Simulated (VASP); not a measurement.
# ZnSe in VASP: notebook

ZnSe is run at these levels: PBE+D3(BJ); tasks: single point.

Program: VASP 6.6.1. These are calculated values, not measurements. Logs are shortened: lines on timing, memory, paths and dates and some standing lists are left out, and cuts for length are marked.

### Step 1. The cell of the first run

The cell holds a slab with vacuum, 2 atoms: a = 4.146 Å, b = 4.146 Å, c = 28.000 Å, α = 90.00°, β = 90.00°, γ = 120.00°.

### Step 2. Single point, PBE+D3(BJ) (biaxial strain +0.020, then relaxed in part)

The input, INCAR:

```
SYSTEM = ZnSe
  PREC = Accurate
  ENCUT = 400
  EDIFF = 1E-6
  ISMEAR = 0
  SIGMA = 0.02
  LREAL = .FALSE.
  LASPH = .TRUE.
  NELM = 120
  ALGO = Normal
  ISIF = 2
  LWAVE = .FALSE.
  LCHARG = .FALSE.
  LDIPOL = .TRUE.
  IDIPOL = 3
  DIPOL = 0.5 0.5 0.500
  GGA = PE
  IVDW = 12
  NBANDS = 16
  GGA_COMPAT = .FALSE.
  NELMDL = -8
```

The input, KPOINTS:

```
Automatic mesh
0
G
  9 9 1
  0 0 0
```

The input, POSCAR:

```
ZnSe
1.0
    4.1461955993      0.0000000000      0.0000000000
   -2.0730977997      3.5907107181      0.0000000000
    0.0000000000      0.0000000000     28.0000000000
Zn Se
1 1
Direct
    0.3333333333      0.6666666667      0.5003092690
    0.6666666667      0.3333333333      0.4996907310
```

Potentials or basis: VASP PAW PBE potentials, release 64 (Zn, Se).

On the command line:

```sh
$ cat potpaw_PBE.64/Zn/POTCAR potpaw_PBE.64/Se/POTCAR > POTCAR
$ mpirun -np 1 vasp_std > vasp.out
```

OUTCAR:

```text
SYSTEM = ZnSe
   PREC = Accurate
   ENCUT = 400
   EDIFF = 1E-6
   ISMEAR = 0
   LREAL = .FALSE.
   LASPH = .TRUE.
   NELM = 120
   ISIF = 2
   GGA = PE
   IVDW = 12
   NELMDL = -8
 IVDW          = 12

 ion  position               nearest neighbor table
   1  0.333  0.667  0.500-   2 2.39   2 2.39   2 2.39
   2  0.667  0.333  0.500-   1 2.39   1 2.39   1 2.39

  LATTYP: Found a hexagonal cell.
 ALAT       =     4.1461955993
 C/A-ratio  =     6.7531787465

  Lattice vectors:

 A1 = (   4.1461955993,   0.0000000000,   0.0000000000)
 A2 = (  -2.0730977997,   3.5907107181,   0.0000000000)
 A3 = (   0.0000000000,   0.0000000000,  28.0000000000)

Analysis of symmetry for initial positions (statically):
=====================================================================
 Subroutine PRICEL returns:
 Original cell was already a primitive cell.

 Routine SETGRP: Setting up the symmetry group for a
 hexagonal supercell.

 Subroutine GETGRP returns: Found  6 space group operations
 (whereof  6 operations were pure point group operations)
 out of a pool of 24 trial point group operations.

The static configuration has the point symmetry C_3v.

Analysis of symmetry for dynamics (positions and initial velocities):
=====================================================================
 Subroutine PRICEL returns:
 Original cell was already a primitive cell.

 Routine SETGRP: Setting up the symmetry group for a
 hexagonal supercell.

 Subroutine GETGRP returns: Found  6 space group operations
 (whereof  6 operations were pure point group operations)
 out of a pool of 24 trial point group operations.

The dynamic configuration has the point symmetry C_3v.

 Subroutine INISYM returns: Found  6 space group operations
 (whereof  6 operations are pure point group operations),
 and found     1 'primitive' translations

----------------------------------------------------------------------------------------

                                     Primitive cell

  volume of cell :     416.8581

  direct lattice vectors                    reciprocal lattice vectors
     4.146195599  0.000000000  0.000000000     0.241184955  0.139248199  0.000000000
    -2.073097800  3.590710718  0.000000000     0.000000000  0.278496398  0.000000000
     0.000000000  0.000000000 28.000000000     0.000000000  0.000000000  0.035714286

  length of vectors
     4.146195599  4.146195599 28.000000000     0.278496398  0.278496398  0.035714286

  position of ions in fractional coordinates (direct lattice)
[... 74 lines left out ...]
   POTIM  = 0.5000    time-step for ionic-motion
   TEBEG  =    0.0;   TEEND  =   0.0 temperature during run
   PSTRESS=    0.0 pullay stress
   NELECT =      18.0000    total number of electrons
   NUPDOWN=      -1.0000    fix difference up-down
   EMIN   =  10.00;   EMAX   =-10.00  energy-range for DOS
   EFERMI =   0.00;   METHOD = LEGACY
   ISMEAR =     0;   SIGMA  =   0.02  broadening in eV -4-tet -1-fermi 0-gaus
   EFERMI_NEDOS =   21; number of points for ismear=-14 and -15
   IALGO  =     38    algorithm
   IMIX   =      4    mixing-type and parameters
     AMIX     =   0.40;   BMIX     =  1.00
     AMIX_MAG =   1.60;   BMIX_MAG =  1.00
  volume/ion in A,a.u.               =     208.43      1406.55
  Fermi-wavevector in a.u.,A,eV,Ry     =   0.574341  1.085347  4.488116  0.329867
  Thomas-Fermi vector in A             =   1.615990
   LORBIT       =      0    0 simple, 1 ext, 2 COOP (PROOUT), +10 PAW based schemes
   GGA     = PE    functional components
   LHFCALC =     F    Hartree Fock is set to
   AEXX    =    0.0000 exact exchange contribution
   IVDW    =    12    specifies the selected vdW correction
   LEPSILON=     F    determine dielectric tensor
   LRPA    =     F    only Hartree local field effects (RPA)
 non-spin polarized calculation
 Gauss-broadening in eV      SIGMA  =   0.02
  energy-cutoff  :      400.00
  volume of cell :      416.86
 maximum number of plane-waves:      7606
 NGX is ok and might be reduce to    28
   NGX = 13   NGY = 13   NGZ = 91

 dipolmoment           0.000000      0.000000      0.000000 electrons x Angstroem

 number of electron      18.0000017 magnetization

 dipolmoment           0.000000      0.000000     -0.002962 electrons x Angstroem

 Free energy of the ion-electron system (eV)
  ---------------------------------------------------
  ext. energy  EPLUGINS =         0.00000000
  ---------------------------------------------------
  free energy    TOTEN  =        -5.53774059 eV

  energy without entropy =       -5.53774059  energy(sigma->0) =       -5.53774059

 E-fermi :  -5.0804     XC(G=0):  -1.4655

 val. band max:       -5.1761412432   @ k =   0.3333   0.3333   0.0000
 cond. band min:      -3.6781214815   @ k =   0.0000   0.0000   0.0000
 fundamental gap:      1.4980197617
 Fermi energy:        -5.0803912150

 k-point     1 :       0.0000    0.0000    0.0000
  band No.  band energies     occupation
      1     -17.2716      2.00000
      2     -11.4907      2.00000
      3     -11.4907      2.00000
      4     -11.0921      2.00000
      5     -11.0921      2.00000
      6     -11.0112      2.00000
[... 205 lines left out ...]
      3     -11.2151      2.00000
      4     -11.1736      2.00000
      5     -11.1164      2.00000
      6     -10.8412      2.00000
[... 8 lines left out ...]
     15       3.7721      0.00000
     16       4.0946      0.00000

------------------------ aborting loop because EDIFF is reached ----------------------------------------

 vacuum level on the upper side and lower side of the slab       (xc-potential included)        -0.024         0.012

 Edisp (eV)   -0.25912

 E8    (eV) :    -0.1158

  FORCE on cell =-STRESS in cart. coord.  units (eV):
  Direction    XX          YY          ZZ          XY          YZ          ZX
  --------------------------------------------------------------------------------------
  -------------------------------------------------------------------------------------
  Total      -1.05288    -1.05288    -0.06877     0.00000     0.00000     0.00000
  in kB      -4.04669    -4.04669    -0.26432     0.00000     0.00000     0.00000
  external pressure =       -2.79 kB  Pullay stress =        0.00 kB

 VOLUME and BASIS-vectors are now :
 -----------------------------------------------------------------------------
  energy-cutoff  :      400.00
  volume of cell :      416.86
      direct lattice vectors                 reciprocal lattice vectors
     4.146195599  0.000000000  0.000000000     0.241184955  0.139248199  0.000000000
    -2.073097800  3.590710718  0.000000000     0.000000000  0.278496398  0.000000000
     0.000000000  0.000000000 28.000000000     0.000000000  0.000000000  0.035714286

 POSITION                                       TOTAL-FORCE (eV/Angst)
 -----------------------------------------------------------------------------------
     -0.00000      2.39381     14.00866        -0.000000     -0.000000     -0.000647
      2.07310      1.19690     13.99134         0.000000      0.000000      0.000647
 -----------------------------------------------------------------------------------
    total drift:                               -0.000007      0.000003     -0.000424

  FREE ENERGIE OF THE ION-ELECTRON SYSTEM (eV)
  ---------------------------------------------------
  free  energy   TOTEN  =        -5.7968594491 eV

  energy  without entropy=       -5.7968594491  energy(sigma->0) =       -5.79685945

 vacuum level on the upper side and lower side of the slab         0.750         0.786
```

OSZICAR:

```text
N       E                     dE             d eps       ncg     rms          rms(c)
DAV:   1     0.747077729424E+02    0.74708E+02   -0.51630E+03   424   0.607E+02
DAV:   2     0.251125813488E+01   -0.72197E+02   -0.69100E+02   488   0.160E+02
DAV:   3    -0.580978115284E+01   -0.83210E+01   -0.82613E+01   456   0.474E+01
[... 15 lines left out ...]
DAV:  19    -0.553773180080E+01   -0.76521E-05   -0.30250E-07   432   0.216E-03    0.510E-04
DAV:  20    -0.553773553408E+01   -0.37333E-05   -0.64383E-08   392   0.170E-03    0.369E-04
DAV:  21    -0.553773860922E+01   -0.30751E-05   -0.46922E-08   376   0.152E-03    0.217E-04
DAV:  22    -0.553773968097E+01   -0.10717E-05   -0.99761E-09   384   0.561E-04    0.137E-04
DAV:  23    -0.553774058681E+01   -0.90584E-06   -0.15563E-08   376   0.396E-04
   1 F= -.57968594E+01 E0= -.57968594E+01  d E =-.309668E-13
```

It took 2.4 min on 1 thread of Intel Xeon 8259CL, shared host; peak memory 0.4 GiB.

Results:

* Free energy: -5.7969 eV
* Band gap on the k mesh: 1.50 eV (least direct gap 1.64 eV)
* Dispersion energy per atom: -0.130 eV

Levels at points of the mesh, in eV from the valence-band top:
| k point | band 7 | band 8 | band 9 | band 10 | band 11 | band 12 |
| --- | --- | --- | --- | --- | --- | --- |
| (0.00, 0.00, 0.00) | -1.31 | -0.14 | -0.14 | 1.50 | 5.29 | 5.55 |

Caveat: the cell differs from its parent crystal (biaxial strain +0.020, then relaxed in part).

### Step 3. Single point, PBE+D3(BJ) (biaxial strain +0.040, then relaxed in part)

The input, INCAR:

```
SYSTEM = ZnSe
PREC = Accurate
ENCUT = 400
EDIFF = 1E-6
ISMEAR = 0
SIGMA = 0.02
LREAL = .False.
LASPH = .True.
NELM = 120
ALGO = Normal
ISIF = 2
LWAVE = .False.
LCHARG = .False.
LDIPOL = .True.
IDIPOL = 3
DIPOL = 0.5 0.5 0.500
GGA = PE
IVDW = 12
NBANDS = 16
GGA_COMPAT = .False.
NELMDL = -8
```

The input, KPOINTS:

```
regular mesh
0
Gamma
  9 9 1
  0 0 0
```

The input, POSCAR:

```
ZnSe
1.0
    4.2274935523      0.0000000000      0.0000000000
   -2.1137467762      3.6611168106      0.0000000000
    0.0000000000      0.0000000000     28.0000000000
Zn Se
1 1
Direct
    0.3333333333      0.6666666667      0.5001831252
    0.6666666667      0.3333333333      0.4998168748
```

Potentials or basis: VASP PAW PBE potentials, release 64 (Zn, Se).

On the command line:

```sh
$ cat potpaw_PBE.64/Zn/POTCAR potpaw_PBE.64/Se/POTCAR > POTCAR
$ mpirun -np 1 vasp_std > vasp.out
```

It took 2.4 min on 1 thread of Intel Xeon 8259CL, shared host; peak memory 0.4 GiB.

Results (log left out):

```
Free energy                : -5.7357 eV
Band gap on the k mesh     : 1.19 eV (least direct gap 1.42 eV)
Dispersion energy per atom : -0.123 eV
```

Forces in eV/Å, atoms in the order of the input:
```
Zn   0.000  0.000 -0.003
Se   0.000  0.000  0.003
```

Levels at points of the mesh, in eV from the valence-band top:
| k point | band 6 | band 7 | band 8 | band 9 | band 10 | band 11 | band 12 | band 13 |
| --- | --- | --- | --- | --- | --- | --- | --- | --- |
| (0.00, 0.00, 0.00) | -5.86 | -1.18 | -0.23 | -0.23 | 1.19 | 5.29 | 5.51 | 5.99 |

Caveat: the cell differs from its parent crystal (biaxial strain +0.040, then relaxed in part).

### Step 4. Single point, PBE+D3(BJ) (biaxial strain +0.070, then relaxed in part)

The input, INCAR:

```
SYSTEM = ZnSe
PREC = Accurate ; ENCUT = 400
EDIFF = 1E-6 ; ISMEAR = 0
SIGMA = 0.02 ; LREAL = .False.
LASPH = .True. ; NELM = 120
ALGO = Normal ; ISIF = 2
LWAVE = .False. ; LCHARG = .False.
LDIPOL = .True. ; IDIPOL = 3
DIPOL = 0.5 0.5 0.500 ; GGA = PE
IVDW = 12 ; NBANDS = 16
GGA_COMPAT = .False. ; NELMDL = -8
```

KPOINTS is that of step 3.

The input, POSCAR:

```
ZnSe
1.0
    4.3494404817      0.0000000000      0.0000000000
   -2.1747202409      3.7667259494      0.0000000000
    0.0000000000      0.0000000000     28.0000000000
Zn Se
1 1
Direct
    0.3333333333      0.6666666667      0.5003317090
    0.6666666667      0.3333333333      0.4996682910
```

On the command line:

```sh
$ cat potpaw_PBE.64/Zn/POTCAR potpaw_PBE.64/Se/POTCAR > POTCAR
$ mpirun -np 1 vasp_std > vasp.out
```

It took 2 min on 1 thread of Intel Xeon 8259CL, shared host; peak memory 0.42 GiB.

It converged, with:

```yaml
Free_energy: -5.5737 eV
Largest_force: 0.007 eV/Å
Band_gap_on_the_k_mesh: 0.76 eV (least direct gap 1.11 eV)
Dispersion_energy_per_atom: -0.115 eV
```

Forces on the atoms (eV/Å):
```
Zn   0.000  0.000 -0.007
Se   0.000  0.000  0.007
```

Levels at points of the mesh, in eV from the valence-band top:
| k point | band 7 | band 8 | band 9 | band 10 | band 11 | band 12 |
| --- | --- | --- | --- | --- | --- | --- |
| (0.00, 0.00, 0.00) | -1.02 | -0.35 | -0.35 | 0.76 | 5.29 | 5.44 |

Caveat: the cell differs from its parent crystal (biaxial strain +0.070, then relaxed in part).

### Step 5. The runs side by side

```tsv
cell	gap on the mesh (eV)
a = 4.146, b = 4.146, c = 28.000 Å, angles 90.0, 90.0, 120.0°, 2 atoms	1.50
a = 4.227, b = 4.227, c = 28.000 Å, angles 90.0, 90.0, 120.0°, 2 atoms	1.19
a = 4.349, b = 4.349, c = 28.000 Å, angles 90.0, 90.0, 120.0°, 2 atoms	0.76
```

Alike in all rows: task single point; level PBE+D3(BJ); potentials or basis VASP PAW PBE potentials, release 64 (Zn, Se); no spin polarisation; k mesh 9 × 9 × 1; cutoff (eV) 400; smearing gaussian 0.02 eV.

Absolute energies hang on the potentials; compare differences alone.
